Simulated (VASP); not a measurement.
# LiNbO3 (R-3) in VASP: relaxation of cell and atoms with PBEsol

Aim: the relaxation of cell and atoms of LiNbO3 with PBEsol.

Program: VASP 6.6.1. These are calculated values, not measurements. Logs are shortened: lines on timing, memory, paths and dates and some standing lists are left out, and cuts for length are marked.

### 1 The cell of the first run

Symmetry: R-3, No. 148, trigonal system. Conventional cell: a = 5.196 Å, b = 5.196 Å, c = 14.215 Å, α = 90.00°, β = 90.00°, γ = 120.00°. Within 2.8 Å of Li (site symmetry 3) lie 6 O at 2.14 to 2.24 Å. Within 2.5 Å of Nb (site symmetry 3) lie 6 O at 1.89 to 2.12 Å. O (site symmetry 1) has 2 Nb at 1.89 to 2.12 Å and 2 Li at 2.14 to 2.24 Å and 1 O at 2.59 Å within 2.6 Å.

### 2 Relaxation of cell and atoms, PBEsol

File INCAR:

```
SYSTEM = LiNbO3
PREC     = Accurate       ! precision mode
ENCUT    = 600            ! plane-wave cutoff, eV
EDIFF    = 1E-6           ! SCF threshold, eV
ISMEAR   = 0              ! smearing method
SIGMA    = 0.02           ! smearing width, eV
LREAL    = .False.        ! projectors in reciprocal space
LASPH    = .True.         ! aspherical terms in the spheres
NELM     = 100            ! most SCF steps
ALGO     = Normal         ! electronic algorithm
ISIF     = 3              ! what is computed and relaxed
LWAVE    = .False.        ! write WAVECAR
LCHARG   = .False.        ! write CHGCAR
GGA      = PS             ! functional
IBRION   = 2              ! ionic algorithm
NSW      = 100            ! ionic steps
EDIFFG   = -0.005         ! ionic threshold
```

File KPOINTS:

```
regular mesh
0
Gamma
  6 6 6
  0 0 0
```

File POSCAR:

```
LiNbO3
1.0
    2.5980591253      1.4999901353      4.7382054880
   -2.5980591253      1.4999901353      4.7382054880
    0.0000000000     -2.9999802707      4.7382054880
Li Nb O
2 2 6
Direct
    0.3565096465      0.3565096465      0.3565096465
    0.6434903535      0.6434903535      0.6434903535
    0.1446257103      0.1446257103      0.1446257103
    0.8553742897      0.8553742897      0.8553742897
    0.5607643364      0.9573277552      0.2149603538
    0.2149603538      0.5607643364      0.9573277552
    0.9573277552      0.2149603538      0.5607643364
    0.4392356636      0.0426722448      0.7850396462
    0.7850396462      0.4392356636      0.0426722448
    0.0426722448      0.7850396462      0.4392356636
```

Potentials or basis: VASP PAW PBE potentials, release 64 (Li_sv, Nb_sv, O).

The run is started by

```console
$ cat potpaw_PBE.64/Li_sv/POTCAR potpaw_PBE.64/Nb_sv/POTCAR potpaw_PBE.64/O/POTCAR > POTCAR
$ mpirun -np 1 vasp_std > vasp.out
```

OUTCAR:

```text
SYSTEM = LiNbO3
   PREC = Accurate
   ENCUT = 600
   EDIFF = 1E-6
   ISMEAR = 0
   LREAL = .False.
   LASPH = .True.
   NELM = 100
   ISIF = 3
   GGA = PS
   IBRION = 2
   NSW = 100
   EDIFFG = -0.005

 ion  position               nearest neighbor table
   1  0.357  0.357  0.357-   9 2.14   8 2.14  10 2.14   7 2.24   6 2.24   5 2.24
   2  0.643  0.643  0.643-   6 2.14   5 2.14   7 2.14  10 2.24   9 2.24   8 2.24
   3  0.145  0.145  0.145-  10 1.89   8 1.89   9 1.89   6 2.12   7 2.12   5 2.12
   4  0.855  0.855  0.855-   7 1.89   5 1.89   6 1.89   9 2.12  10 2.12   8 2.12
   5  0.561  0.957  0.215-   4 1.89   3 2.12   2 2.14   1 2.24
   6  0.215  0.561  0.957-   4 1.89   3 2.12   2 2.14   1 2.24
   7  0.957  0.215  0.561-   4 1.89   3 2.12   2 2.14   1 2.24
   8  0.439  0.043  0.785-   3 1.89   4 2.12   1 2.14   2 2.24
   9  0.785  0.439  0.043-   3 1.89   4 2.12   1 2.14   2 2.24
  10  0.043  0.785  0.439-   3 1.89   4 2.12   1 2.14   2 2.24

  LATTYP: Found a trigonal (rhomboedric) cell.
 ALAT       =     5.6080721171
 COS(alpha) =     0.5707593176

  Lattice vectors:

 A1 = (   2.5980591253,   1.4999901353,   4.7382054880)
 A2 = (  -2.5980591253,   1.4999901353,   4.7382054880)
 A3 = (   0.0000000000,  -2.9999802707,   4.7382054880)

Analysis of symmetry for initial positions (statically):
=====================================================================
 Subroutine PRICEL returns:
 Original cell was already a primitive cell.

 Routine SETGRP: Setting up the symmetry group for a
 trigonal (rhombohedral) supercell.

 Subroutine GETGRP returns: Found  6 space group operations
 (whereof  6 operations were pure point group operations)
 out of a pool of 12 trial point group operations.

The static configuration has the point symmetry S_6 .

Analysis of symmetry for dynamics (positions and initial velocities):
=====================================================================
 Subroutine PRICEL returns:
 Original cell was already a primitive cell.

 Routine SETGRP: Setting up the symmetry group for a
 trigonal (rhombohedral) supercell.

 Subroutine GETGRP returns: Found  6 space group operations
 (whereof  6 operations were pure point group operations)
 out of a pool of 12 trial point group operations.

The dynamic configuration has the point symmetry S_6 .

 Subroutine INISYM returns: Found  6 space group operations
 (whereof  6 operations are pure point group operations),
 and found     1 'primitive' translations

[... 133 lines left out ...]
  Thomas-Fermi vector in A             =   2.515122
   LORBIT       =      0    0 simple, 1 ext, 2 COOP (PROOUT), +10 PAW based schemes
   GGA     = PS    functional components
   LHFCALC =     F    Hartree Fock is set to
   AEXX    =    0.0000 exact exchange contribution
   IVDW    =     0    specifies the selected vdW correction
   LEPSILON=     F    determine dielectric tensor
   LRPA    =     F    only Hartree local field effects (RPA)
 conjugate gradient relaxation of ions
 non-spin polarized calculation
 Gauss-broadening in eV      SIGMA  =   0.02
  energy-cutoff  :      600.00
  volume of cell :      110.79
 maximum number of plane-waves:      3721
 NGX is ok and might be reduce to    48
   NGX = 23   NGY = 23   NGZ = 23

--------------------------------------- Ionic step        1  -------------------------------------------

 number of electron      68.0000001 magnetization

 Free energy of the ion-electron system (eV)
  ---------------------------------------------------
  ext. energy  EPLUGINS =         0.00000000
  ---------------------------------------------------
  free energy    TOTEN  =       -83.20449316 eV

  energy without entropy =      -83.20449316  energy(sigma->0) =      -83.20449316

------------------------ aborting loop because EDIFF is reached ----------------------------------------

  FORCE on cell =-STRESS in cart. coord.  units (eV):
  Direction    XX          YY          ZZ          XY          YZ          ZX
  --------------------------------------------------------------------------------------
  -------------------------------------------------------------------------------------
  Total       -0.1816886     -0.1816886     -0.3254476      0.0000002      0.0000000      0.0000000
  in kB       -2.6274574     -2.6274574     -4.7064027      0.0000033      0.0000000      0.0000000
  external PRESSURE =      -3.3204391 kB  Pullay stress =       0.0000000 kB
[... 113 lines left out ...]
  FREE ENERGIE OF THE ION-ELECTRON SYSTEM (eV)
  ---------------------------------------------------
  free  energy   TOTEN  =       -83.2057305193 eV

  energy  without entropy=      -83.2057305193  energy(sigma->0) =      -83.20573052

[... ionic steps 4 to 10 ...]

--------------------------------------- Ionic step       11  -------------------------------------------

 number of electron      68.0000006 magnetization

------------------------ aborting loop because EDIFF is reached ----------------------------------------
[... 83 lines left out ...]
--------------------------------------- Ionic step       13  -------------------------------------------

 number of electron      68.0000006 magnetization

 Free energy of the ion-electron system (eV)
  ---------------------------------------------------
  ext. energy  EPLUGINS =         0.00000000
  ---------------------------------------------------
  free energy    TOTEN  =       -83.20647701 eV

  energy without entropy =      -83.20647701  energy(sigma->0) =      -83.20647701

 E-fermi :   3.0595     XC(G=0): -10.7951

 val. band max:        2.9622110929   @ k =  -0.3333  -0.3333   0.1667
 cond. band min:       6.9222807437   @ k =  -0.3333   0.1667   0.1667
 fundamental gap:      3.9600696508
 Fermi energy:         3.0594880541

 k-point     1 :       0.0000    0.0000    0.0000
  band No.  band energies     occupation
      1     -50.8988      2.00000
      2     -50.8079      2.00000
      3     -38.7932      2.00000
      4     -38.7819      2.00000
      5     -27.4524      2.00000
      6     -27.4524      2.00000
[... 1021 lines left out ...]
     39       8.2535      0.00000
     40       8.3135      0.00000

 [... further k-points ...]

------------------------ aborting loop because EDIFF is reached ----------------------------------------

  FORCE on cell =-STRESS in cart. coord.  units (eV):
  Direction    XX          YY          ZZ          XY          YZ          ZX
  --------------------------------------------------------------------------------------
  -------------------------------------------------------------------------------------
  Total        0.0294781      0.0294781      0.0179064      0.0000002     -0.0000000     -0.0000000
  in kB        0.4296885      0.4296885      0.2610135      0.0000032     -0.0000000     -0.0000000
  external PRESSURE =       0.3734635 kB  Pullay stress =       0.0000000 kB
[... 25 lines left out ...]
  FREE ENERGIE OF THE ION-ELECTRON SYSTEM (eV)
  ---------------------------------------------------
  free  energy   TOTEN  =       -83.2064770147 eV

  energy  without entropy=      -83.2064770147  energy(sigma->0) =      -83.20647701

 reached required accuracy - stopping structural energy minimisation
```

OSZICAR:

```text
N       E                     dE             d eps       ncg     rms          rms(c)
DAV:   1     0.840616233649E+03    0.84062E+03   -0.40215E+04  3200   0.198E+03
DAV:   2    -0.186592272021E+02   -0.85928E+03   -0.83880E+03  4256   0.664E+02
[... 96 lines left out ...]
  12 F= -.83206477E+02 E0= -.83206477E+02  d E =-.191888E-04
       N       E                     dE             d eps       ncg     rms          rms(c)
DAV:   1    -0.832064837934E+02   -0.65424E-05   -0.10058E-03  3512   0.227E-01    0.187E-02
DAV:   2    -0.832064789283E+02    0.48652E-05   -0.43585E-05  3912   0.509E-02    0.921E-03
DAV:   3    -0.832064767624E+02    0.21659E-05   -0.10355E-05  4328   0.236E-02    0.378E-03
DAV:   4    -0.832064770147E+02   -0.25227E-06   -0.11075E-06  1752   0.683E-03
  13 F= -.83206477E+02 E0= -.83206477E+02  d E =-.189144E-04
```

CONTCAR:

```text
LiNbO3
   1.00000000000000
     2.5948084288564428    1.4981133130352724    4.7125370790307173
    -2.5948084013182906    1.4981133607327501    4.7125370790307173
    -0.0000000275381518   -2.9962266738673544    4.7125370790305459
  Li              Nb              O
     2     2     6
Direct
     0.3566328708705508    0.3566328708705508    0.3566328708705508
     0.6433671291294494    0.6433671291294494    0.6433671291294494
     0.1444488998403212    0.1444488998403212    0.1444488998403212
     0.8555511001596789    0.8555511001596789    0.8555511001596789
     0.5609541396154983    0.9568327120794221    0.2163769149387159
     0.2163769149387159    0.5609541396154983    0.9568327120794221
     0.9568327120794220    0.2163769149387159    0.5609541396154983
     0.4390458603845019    0.0431672879205780    0.7836230850612840
     0.7836230850612840    0.4390458603845019    0.0431672879205780
     0.0431672879205780    0.7836230850612840    0.4390458603845019

  0.00000000E+00  0.00000000E+00  0.00000000E+00
  0.00000000E+00  0.00000000E+00  0.00000000E+00
  0.00000000E+00  0.00000000E+00  0.00000000E+00
  0.00000000E+00  0.00000000E+00  0.00000000E+00
  0.00000000E+00  0.00000000E+00  0.00000000E+00
  0.00000000E+00  0.00000000E+00  0.00000000E+00
  0.00000000E+00  0.00000000E+00  0.00000000E+00
  0.00000000E+00  0.00000000E+00  0.00000000E+00
  0.00000000E+00  0.00000000E+00  0.00000000E+00
  0.00000000E+00  0.00000000E+00  0.00000000E+00
```

It took 49 min on 1 thread of AMD EPYC 7R13, shared host; peak memory 0.42 GiB.

What came out:

```
Free energy                           : -83.2065 eV
Relaxed volume                        : 10.99 Å³/atom
Relaxed cell                          : a = 5.584 Å, b = 5.584 Å, c = 5.584 Å, α = 55.38°, β = 55.38°, γ = 55.38°
Space group after relaxing (to 0.1 Å) : R-3 (No. 148)
Energy gained by relaxing             : 0.2 meV/atom
Ionic steps                           : 13
Pressure after relaxing               : 0.0 GPa
Largest force after relaxing          : 0.005 eV/Å
Band gap on the k mesh                : 3.96 eV (least direct gap 3.97 eV)
```

Forces on the atoms (eV/Å):
```
Li   0.000  0.000  0.004
Li   0.000  0.000 -0.004
Nb   0.000  0.000  0.000
Nb   0.000  0.000  0.000
O    0.002 -0.003  0.003
O    0.002  0.003  0.003
O   -0.004  0.000  0.003
O   -0.002  0.003 -0.003
O   -0.002 -0.003 -0.003
O    0.004  0.000 -0.003
```

Step by step:
| step | energy change (eV) | largest force (eV/Å) | pressure (GPa) | volume (Å³) |
| --- | --- | --- | --- | --- |
| 1 | 0.0000 | 0.0404 | -0.33 | 110.79 |
| 2 | -0.0010 | 0.0464 | 0.00 | 110.42 |
| 3 | -0.0012 | 0.0547 | 0.40 | 110.00 |
| 4 | -0.0016 | 0.0293 | 0.23 | 109.94 |
| 5 | -0.0016 | 0.0522 | -0.02 | 109.84 |
| 6 | -0.0017 | 0.0414 | 0.11 | 109.89 |
| 7 | -0.0018 | 0.0321 | 0.06 | 109.92 |
| 8 | -0.0020 | 0.0065 | -0.08 | 110.03 |
| 9 | -0.0020 | 0.0074 | -0.02 | 110.00 |
| 10 | -0.0020 | 0.0070 | -0.01 | 110.00 |
| 11 | -0.0020 | 0.0065 | -0.01 | 109.98 |
| 12 | -0.0020 | 0.0051 | 0.03 | 109.93 |
| 13 | -0.0020 | 0.0049 | 0.04 | 109.91 |

Final structure:
```xyz
10
Lattice="2.5948 1.4981 4.7125 -2.5948 1.4981 4.7125 0.0000 -2.9962 4.7125" Properties=species:S:1:pos:R:3 pbc="T T T"
Li    0.0000    0.0000    5.0419
Li    0.0000    0.0000    9.0957
Nb    0.0000    0.0000    2.0422
Nb    0.0000    0.0000   12.0954
O    -1.0272    1.6255    8.1723
O    -0.8941   -1.7024    8.1723
O     1.9213    0.0769    8.1723
O     1.0272   -1.6255    5.9653
O     0.8941    1.7024    5.9653
O    -1.9213   -0.0769    5.9653
```

Caveat: the cutoff is under 1.25 times the usual one of these potentials, so pressure, stress and relaxed cells hold a basis-set (Pulay) error; the PAW data sets were made with another functional, which shifts forces and pressure a little. A k mesh can miss the band edges.
